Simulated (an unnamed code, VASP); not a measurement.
**Two plane-wave programs on Ti**

```
CELL_PARAMETERS angstrom
-1.76629 1.76629 1.37770
1.76629 -1.76629 1.37770
1.76629 1.76629 -1.37770
ATOMIC_POSITIONS crystal
Ti 0.00000 0.00000 0.00000
```

Alike in both runs: task single point; functional r2SCAN; k mesh 28 × 28 × 28; occupations gaussian, width 0.15 eV; no spin polarisation.

|  | VASP | unnamed code |
| --- | --- | --- |
| version | VASP 6.6.1 | unnamed code |
| potentials or method | VASP PAW PBE potentials, release 64 (Ti_sv) | scalar-relativistic, plane waves, PAW |
| plane-wave cutoff (eV) | 520 | 500 |
| valence electrons in the cell | 12 | 12 |

The unnamed code gave:

| Item | Value |
| --- | --- |
| gap on the k mesh at the Fermi level (eV) | none |
| pressure (GPa) | -0.3 |
| traceless stress, the component that is largest in VASP (GPa) | 6.11 |

Estimate VASP's values.

gap on the k mesh at the Fermi level (eV): none; pressure (GPa): 0.1; traceless stress, the component that is largest in VASP (GPa): 6.17.

VASP's potentials were made for PBE, not for r2SCAN. A gap of «none» marks a metal or a gap that the smearing closes.

How long it took:

|  | VASP | unnamed code |
| --- | --- | --- |
| wall time | not given | 34 s |
| run on | 1 core | 1 thread |
| processor | virtual AMD Turin | Arm Neoverse V1 |
| launch command | `mpirun -np 1 vasp_std > vasp.out` | `dft run input.yaml --threads 1 --pin off --max-ram 2560MiB --backend cpu --events-out ev --progress --plain --runs-dir out` |

Each run was timed once on a shared host, so it is rough. A time includes anything else that the run computed. The unnamed code was a development build. These times show the scale of the cost.
